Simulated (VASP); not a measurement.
Here is a VASP 6.6.1 calculation.

Contents of INCAR:

```
SYSTEM = Cr
  PREC = Accurate
  ENCUT = 520
  EDIFF = 1E-6
  ISMEAR = 0
  SIGMA = 0.1
  LREAL = .FALSE.
  LASPH = .TRUE.
  NELM = 80
  ALGO = Fast
  ISIF = 2
  LWAVE = .FALSE.
  LCHARG = .FALSE.
  LDIPOL = .TRUE.
  IDIPOL = 3
  DIPOL = 0.5 0.5 0.500
  NBANDS = 45
```

File KPOINTS:

```
Automatic mesh
0
G
  15 15 1
  0 0 0
```

Contents of POSCAR:

```
Cr
1.0
    2.4147516485      0.0000000000      0.0000000000
   -0.8049172162      2.2766496874      0.0000000000
    0.0000000000      0.0000000000     24.8581823241
Cr
6
Direct
    0.5000000000      0.5000000000      0.3048527679
    0.0000000000      0.0000000000      0.3806521682
    0.5000000000      0.5000000000      0.4603317562
    0.0000000000      0.0000000000      0.5396680360
    0.5000000000      0.5000000000      0.6193478847
    0.0000000000      0.0000000000      0.6951473869
```

Potentials or basis: VASP PAW LDA potentials, release 64 (Cr_pv).

Command:

```console
$ cat potpaw_LDA.64/Cr_pv/POTCAR > POTCAR
$ mpirun -np 1 vasp_std > vasp.out
```

(1) Predict the largest force.

(2) Estimate the band gap on the k mesh.

Answers

(1) 0.025 eV/Å.

(2) zero (bands 36 and 37 overlap by 1.59 eV).

Caveat: the run has no spin polarisation.

Run time: the LDA single point behind this (6 atoms in its input) took 12 min (wall time) on one MPI rank of Intel Xeon Platinum 8559C (Emerald Rapids). The host was shared with other jobs.
